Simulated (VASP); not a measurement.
# LiNbO3 (R-3c) in VASP: relaxation of the atoms with PBE

Aim: the relaxation of the atoms of LiNbO3 with PBE.

Everything below comes from runs of VASP 6.6.1. Logs are shortened: lines on timing, memory, paths and dates and some standing lists are left out, and cuts for length are marked.

### Step 1. The cell of the first run

The structure is trigonal, space group R-3c (No. 167). The conventional cell has a = 5.205 Å, b = 5.205 Å, c = 13.676 Å, α = 90.00°, β = 90.00°, γ = 120.00°. Li (site symmetry 32) has 3 O at 1.93 Å within 2.6 Å. Within 2.7 Å of Nb (site symmetry -3) lie 6 O at 2.00 Å. O (site symmetry 2) has 1 Li at 1.93 Å and 2 Nb at 2.00 Å within 2.6 Å.

### Step 2. Relaxation of the atoms, PBE (10.70 Å³/atom)

Input file INCAR:

```
PREC = Accurate
ENCUT = 520
EDIFF = 1E-6
ISMEAR = -1
SIGMA = 0.02
LREAL = F
LASPH = T
NELM = 100
ALGO = Normal
ISIF = 2
LWAVE = F
LCHARG = F
GGA = PE
IBRION = 2
NSW = 80
EDIFFG = -0.02
KPAR = 2
```

Input file KPOINTS:

```
regular mesh
0
Gamma
  7 7 7
```

Input file POSCAR:

```
LiNbO3
1.0
    2.6027062192      1.5026731363      4.5587816586
   -2.6027062192      1.5026731363      4.5587816586
    0.0000000000     -3.0053462725      4.5587816586
Li Nb O
2 2 6
Direct
    0.7500000000      0.7500000000      0.7500000000
    0.2500000000      0.2500000000      0.2500000000
    0.5000000000      0.5000000000      0.5000000000
    0.0000000000      0.0000000000      0.0000000000
    0.6215198158      0.8784801842      0.2500000000
    0.2500000000      0.6215198158      0.8784801842
    0.8784801842      0.2500000000      0.6215198158
    0.7500000000      0.3784801842      0.1215198158
    0.3784801842      0.1215198158      0.7500000000
    0.1215198158      0.7500000000      0.3784801842
```

Potentials or basis: VASP PAW PBE potentials, release 64 (Li_sv, Nb_sv, O).

Launch:

```
> cat potpaw_PBE.64/Li_sv/POTCAR potpaw_PBE.64/Nb_sv/POTCAR potpaw_PBE.64/O/POTCAR > POTCAR
> mpirun -np 2 vasp_std > vasp.out
```

OUTCAR:

```text
PREC = Accurate
   ENCUT = 520
   EDIFF = 1E-6
   ISMEAR = -1
   LREAL = F
   LASPH = T
   NELM = 100
   ISIF = 2
   GGA = PE
   IBRION = 2
   NSW = 80
   EDIFFG = -0.02

 ion  position               nearest neighbor table
   1  0.750  0.750  0.750-   8 1.93  10 1.93   9 1.93
   2  0.250  0.250  0.250-   6 1.93   7 1.93   5 1.93
   3  0.500  0.500  0.500-   6 2.00   8 2.00   5 2.00   9 2.00   7 2.00  10 2.00
   4  0.000  0.000  0.000-   7 2.00  10 2.00   9 2.00   5 2.00   6 2.00   8 2.00
   5  0.622  0.878  0.250-   2 1.93   3 2.00   4 2.00
   6  0.250  0.622  0.878-   2 1.93   3 2.00   4 2.00
   7  0.878  0.250  0.622-   2 1.93   4 2.00   3 2.00
   8  0.750  0.378  0.122-   1 1.93   3 2.00   4 2.00
   9  0.378  0.122  0.750-   1 1.93   3 2.00   4 2.00
  10  0.122  0.750  0.378-   1 1.93   4 2.00   3 2.00

  LATTYP: Found a trigonal (rhomboedric) cell.
 ALAT       =     5.4602743913
 COS(alpha) =     0.5455863587

  Lattice vectors:

 A1 = (   2.6027062192,   1.5026731363,   4.5587816586)
 A2 = (  -2.6027062192,   1.5026731363,   4.5587816586)
 A3 = (   0.0000000000,  -3.0053462725,   4.5587816586)

Analysis of symmetry for initial positions (statically):
=====================================================================
 Subroutine PRICEL returns:
 Original cell was already a primitive cell.

 Routine SETGRP: Setting up the symmetry group for a
 trigonal (rhombohedral) supercell.

 Subroutine GETGRP returns: Found 12 space group operations
 (whereof  6 operations were pure point group operations)
 out of a pool of 12 trial point group operations.

The static configuration has the point symmetry S_6 .
 The point group associated with its full space group is D_3d.

Analysis of symmetry for dynamics (positions and initial velocities):
=====================================================================
 Subroutine PRICEL returns:
 Original cell was already a primitive cell.

 Routine SETGRP: Setting up the symmetry group for a
 trigonal (rhombohedral) supercell.

 Subroutine GETGRP returns: Found 12 space group operations
 (whereof  6 operations were pure point group operations)
 out of a pool of 12 trial point group operations.

The dynamic configuration has the point symmetry S_6 .
 The point group associated with its full space group is D_3d.

 Subroutine INISYM returns: Found 12 space group operations
 (whereof  6 operations are pure point group operations),
 and found     1 'primitive' translations

[... 113 lines left out ...]
   NSW    =     80    number of steps for IOM
   IBRION =      2    ionic relax: 0-MD 1-quasi-New 2-CG
   NFREE  =      1    steps in history (QN), initial steepest desc. (CG)
   ISIF   =      2    stress and relaxation
   ISYM   =      2    0-nonsym 1-usesym 2-fastsym
   POTIM  = 0.5000    time-step for ionic-motion
   TEBEG  =    0.0;   TEEND  =   0.0 temperature during run
   PSTRESS=    0.0 pullay stress
   NELECT =      68.0000    total number of electrons
   NUPDOWN=      -1.0000    fix difference up-down
   EMIN   =  10.00;   EMAX   =-10.00  energy-range for DOS
   EFERMI =   0.00;   METHOD = LEGACY
   ISMEAR =    -1;   SIGMA  =   0.02  broadening in eV -4-tet -1-fermi 0-gaus
   EFERMI_NEDOS =   21; number of points for ismear=-14 and -15
   IALGO  =     38    algorithm
   IMIX   =      4    mixing-type and parameters
     AMIX     =   0.40;   BMIX     =  1.00
     AMIX_MAG =   1.60;   BMIX_MAG =  1.00
  volume/ion in A,a.u.               =      10.70        72.19
  Fermi-wavevector in a.u.,A,eV,Ry     =   1.407606  2.659990 26.957982  1.981356
  Thomas-Fermi vector in A             =   2.529848
   LORBIT       =      0    0 simple, 1 ext, 2 COOP (PROOUT), +10 PAW based schemes
   GGA     = PE    functional components
   LHFCALC =     F    Hartree Fock is set to
   AEXX    =    0.0000 exact exchange contribution
   IVDW    =     0    specifies the selected vdW correction
   LEPSILON=     F    determine dielectric tensor
   LRPA    =     F    only Hartree local field effects (RPA)
 conjugate gradient relaxation of ions
 non-spin polarized calculation
  energy-cutoff  :      520.00
  volume of cell :      106.98
 maximum number of plane-waves:      2921
 NGX is ok and might be reduce to    42

--------------------------------------- Ionic step        1  -------------------------------------------

 number of electron      68.0000006 magnetization

 Free energy of the ion-electron system (eV)
  ---------------------------------------------------
  ext. energy  EPLUGINS =         0.00000000
  ---------------------------------------------------
  free energy    TOTEN  =       -79.69909756 eV

  energy without entropy =      -79.69909756  energy(sigma->0) =      -79.69909756

------------------------ aborting loop because EDIFF is reached ----------------------------------------

  FORCE on cell =-STRESS in cart. coord.  units (eV):
  Direction    XX          YY          ZZ          XY          YZ          ZX
  --------------------------------------------------------------------------------------
  -------------------------------------------------------------------------------------
  Total       -0.4437878     -0.4437878      0.5320777      0.0000000      0.0000000      0.0000000
  in kB       -6.6465486     -6.6465486      7.9688551      0.0000000      0.0000000      0.0000000
  external PRESSURE =      -1.7747473 kB  Pullay stress =       0.0000000 kB
[... 75 lines left out ...]
--------------------------------------- Ionic step        3  -------------------------------------------

 number of electron      68.0000003 magnetization

 Free energy of the ion-electron system (eV)
  ---------------------------------------------------
  ext. energy  EPLUGINS =         0.00000000
  ---------------------------------------------------
  free energy    TOTEN  =       -79.73286912 eV

  energy without entropy =      -79.73286912  energy(sigma->0) =      -79.73286912

 E-fermi :   4.1622     XC(G=0): -10.7695

 val. band max:        3.6761499979   @ k =  -0.1429   0.1429   0.0000
 cond. band min:       6.2273397560   @ k =   0.4286   0.4286   0.0000
 fundamental gap:      2.5511897581
 Fermi energy:         4.1621831010

 k-point     1 :       0.0000    0.0000    0.0000
  band No.  band energies     occupation
      1     -50.8116      2.00000
      2     -50.7964      2.00000
      3     -39.1816      2.00000
      4     -39.1798      2.00000
      5     -27.0343      2.00000
      6     -27.0343      2.00000
[... 1021 lines left out ...]
     39       8.4633      0.00000
     40       8.8878      0.00000

 [... further k-points ...]
[... 5 lines left out ...]
  --------------------------------------------------------------------------------------
  -------------------------------------------------------------------------------------
  Total        1.1955791      1.1955791      1.7520308      0.0000000      0.0000000     -0.0000000
  in kB       17.9060246     17.9060246     26.2399265      0.0000000      0.0000000     -0.0000000
  external PRESSURE =      20.6839919 kB  Pullay stress =       0.0000000 kB
[... 25 lines left out ...]
  FREE ENERGIE OF THE ION-ELECTRON SYSTEM (eV)
  ---------------------------------------------------
  free  energy   TOTEN  =       -79.7328691246 eV

  energy  without entropy=      -79.7328691246  energy(sigma->0) =      -79.73286912

 reached required accuracy - stopping structural energy minimisation
```

OSZICAR:

```text
N       E                     dE             d eps       ncg     rms          rms(c)
DAV:   1     0.770330850555E+03    0.77033E+03   -0.37633E+04  3520   0.180E+03
DAV:   2    -0.291034043556E+02   -0.79943E+03   -0.78160E+03  4784   0.618E+02
DAV:   3    -0.928603190395E+02   -0.63757E+02   -0.62858E+02  5184   0.160E+02
DAV:   4    -0.983988850128E+02   -0.55386E+01   -0.55332E+01  6376   0.438E+01
[... 25 lines left out ...]
DAV:   3    -0.797340312909E+02   -0.27607E-04   -0.14707E-02  6136   0.579E-01    0.287E-01
DAV:   4    -0.797328619919E+02    0.11693E-02   -0.24801E-03  4432   0.298E-01    0.958E-02
DAV:   5    -0.797328602226E+02    0.17693E-05   -0.78412E-04  4392   0.143E-01    0.325E-02
DAV:   6    -0.797328690317E+02   -0.88090E-05   -0.11633E-04  6208   0.545E-02    0.101E-02
DAV:   7    -0.797328691246E+02   -0.92905E-07   -0.87859E-06  4168   0.138E-02
   3 F= -.79732869E+02 E0= -.79732869E+02  d E =-.337716E-01
```

Wall time 4.4 min (2 MPI ranks of Intel Xeon Platinum 8124M at 3.00GHz (Skylake/Cascade Lake), shared host); peak memory 0.35 GiB.

What came out:

```
Free energy                  : -79.7329 eV
Energy gained by relaxing    : 3.4 meV/atom
Ionic steps                  : 3
Largest force after relaxing : 0.010 eV/Å
Band gap on the k mesh       : 2.55 eV (least direct gap 2.64 eV)
```

Forces in eV/Å, atoms in the order of the input:
```
Li   0.000  0.000  0.000
Li   0.000  0.000  0.000
Nb   0.000  0.000  0.000
Nb   0.000  0.000  0.000
O    0.010  0.000  0.000
O   -0.005  0.009  0.000
O   -0.005 -0.009  0.000
O    0.005 -0.009  0.000
O   -0.010  0.000  0.000
O    0.005  0.009  0.000
```

Step by step:
| step | energy change (eV) | largest force (eV/Å) | pressure (GPa) |
| --- | --- | --- | --- |
| 1 | 0.0000 | 0.3216 | -0.18 |
| 2 | -0.0232 | 0.1764 | 0.83 |
| 3 | -0.0338 | 0.0101 | 2.07 |

Final structure:
```
Li Nb O
1.0
     2.60271    1.50267    4.55878
    -2.60271    1.50267    4.55878
     0.00000   -3.00535    4.55878
Li Nb O
2 2 6
Direct
  0.75000 0.75000 0.75000
  0.25000 0.25000 0.25000
  0.50000 0.50000 0.50000
  0.00000 0.00000 0.00000
  0.62812 0.87188 0.25000
  0.25000 0.62812 0.87188
  0.87188 0.25000 0.62812
  0.75000 0.37188 0.12812
  0.37188 0.12812 0.75000
  0.12812 0.75000 0.37188
```

Levels at points of the mesh, in eV from the valence-band top:
```tsv
k point	band 31	band 32	band 33	band 34	band 35	band 36	band 37	band 38
(0.00, 0.00, 0.00)	-0.28	-0.21	-0.21	-0.04	2.60	2.60	2.74	4.66
```

Caveat: the cutoff is under 1.25 times the usual one of these potentials, so pressure, stress and relaxed cells hold a basis-set (Pulay) error. A k mesh can miss the band edges.
